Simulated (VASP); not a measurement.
Here is a VASP 6.6.1 calculation.

File INCAR:

```
ALGO = Normal
EDIFF = 1E-6
ENCUT = 520
GGA = PE
GGA_COMPAT = False
ISIF = 2
ISMEAR = -1
LASPH = True
LCHARG = False
LREAL = False
LWAVE = False
NBANDS = 111
NELM = 120
PREC = Accurate
SIGMA = 0.01
```

KPOINTS

```
Automatic mesh
0
Gamma
  1 1 1
  0.25 0.25 0.25
```

File POSCAR:

```
Ti7GeO15
1.0
    4.6435389800      4.6435389800      0.0000000000
   -4.6435389800      4.6435389800      0.0000000000
    0.0000000000      0.0000000000      5.9273749100
Ti Ge O
7 1 15
Direct
   -0.0107079967      0.4849053728      0.0005616314
    0.4937231086     -0.0071810531     -0.0141204161
   -0.0115096482     -0.0110720509      0.2362846996
   -0.0131467616      0.4813245909      0.4974061949
    0.4906209488     -0.0103611707      0.4848466722
   -0.0096937918     -0.0177232280      0.7369884757
    0.4864421317      0.4957882361      0.7383688507
    0.4737338288      0.4669855275      0.2552148334
    0.1879620272      0.4938911916      0.2517846471
    0.6896212164     -0.0041666496      0.2427060920
   -0.0022789730      0.1852122925      0.0010976191
   -0.0079422182      0.7964791544     -0.0001358105
    0.5152742359      0.6275859883      0.0088167192
    0.3044401062     -0.0060627250      0.2390608020
    0.8096156867      0.4864369632      0.2586154956
    0.1982197208      0.4889882501      0.7634231120
    0.6913262737     -0.0080614161      0.7512315431
    0.0024354270      0.1827950629      0.5033086392
    0.4975946169      0.6749050699      0.4902043559
   -0.0044849414      0.7965172718      0.4985974474
    0.4929104741      0.2816909701      0.5045221612
    0.3044296615     -0.0223155228      0.7514262330
    0.8033748647      0.4810814574      0.7505162180
```

Potentials or basis: VASP PAW PBE potentials, release 64 (Ti_sv, Ge_d, O).

Command:

```console
$ cat potpaw_PBE.64/Ti_sv/POTCAR potpaw_PBE.64/Ge_d/POTCAR potpaw_PBE.64/O/POTCAR > POTCAR
$ mpirun -np 1 vasp_std > vasp.out
```

Task: What does it give for the pressure?

Result: 2.8 GPa.

Task: What does it give for the band gap on the k mesh?

Result: 0.54 eV.

Task: Estimate the largest force.

Result: 2.101 eV/Å.

Forces on the atoms (eV/Å):
```
Ti   0.042  0.170  0.058
Ti   0.533 -0.352  0.371
Ti   0.032  0.118  0.107
Ti   0.051  0.244  0.101
Ti   0.004  0.107  0.090
Ti   0.018  0.157  0.123
Ti  -0.481  0.674  0.052
Ge   0.656 -0.132 -0.619
O    0.186  0.009  0.108
O    0.050 -0.085 -0.002
O    0.068 -0.091 -0.039
O    0.109 -0.102 -0.020
O   -1.665  1.250 -0.278
O    0.077 -0.166  0.019
O   -0.067 -0.428 -0.200
O    0.050 -0.213 -0.135
O   -0.012 -0.052 -0.001
O    0.032 -0.075 -0.129
O    0.234 -0.378 -0.236
O    0.108 -0.158  0.014
O    0.216 -0.280  0.473
O   -0.223 -0.032  0.020
O   -0.017 -0.185  0.120
```

The PBE single point behind this (23 atoms in its input) took 4.4 min on one MPI rank of Intel Xeon (Emerald Rapids). The host was shared with other jobs, which can slow a run.
